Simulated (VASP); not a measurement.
Write the native input for VASP 6.6.1 that does the following.

- Task: single point
- Functional: LDA
- Potentials or basis: VASP PAW LDA potentials, release 64 (Au)
- Cutoff: 500 eV
- k mesh: 14 × 14 × 8
- Occupations: fermi-dirac, width 0.03 eV
- Spin: no spin polarisation
- Dipole correction: no
- Further INCAR settings: ALGO = Normal; EDIFF = 1e-06; NBANDS = 18

The structure of Au lies in POSCAR:

```
Au
1.0
    2.8999984104      0.0000000000      0.0000000000
   -1.4499992052      2.5114722944      0.0000000000
    0.0000000000      0.0000000000      4.9288000000
Au
2
Direct
    0.3333333333      0.6666666667      0.7500000000
    0.6666666667      0.3333333333      0.2500000000
```

This isn't the form of Au at room conditions, which is fcc.

This cell differs from its parent crystal: zz strain of +1 %.

These files were run (other wordings do the same):

INCAR

```
SYSTEM = Au
ALGO     = Normal         ! electronic algorithm
EDIFF    = 1E-6           ! SCF threshold, eV
ENCUT    = 500            ! plane-wave cutoff, eV
GGA      = CA             ! functional
GGA_COMPAT= .False.      
ISIF     = 2              ! what is computed and relaxed
ISMEAR   = -1             ! smearing method
LASPH    = .True.         ! aspherical terms in the spheres
LCHARG   = .False.        ! write CHGCAR
LREAL    = .False.        ! projectors in reciprocal space
LWAVE    = .False.        ! write WAVECAR
NBANDS   = 18             ! bands
NELM     = 120            ! most SCF steps
PREC     = Accurate       ! precision mode
SIGMA    = 0.03           ! smearing width, eV
```

KPOINTS

```
k-points
0
Gamma
  14 14 8
  0 0 0
```

Potentials or basis: VASP PAW LDA potentials, release 64 (Au).

Run with:

```sh
$ cat potpaw_LDA.64/Au/POTCAR > POTCAR
$ mpirun -np 1 vasp_std > vasp.out
```

It gave:

The pressure is -11.4 GPa and the band gap on the k mesh is zero (bands 11 and 12 overlap by 6.28 eV).

Caveat: the cell differs from its parent crystal (zz strain of +1 %); the cell stands under tension; spin-orbit coupling is left out, which moves the levels of the heavy elements.

Wall time 30 s on 1 thread of Intel Xeon 8481C, on a shared host, peak memory 0.18 GiB.
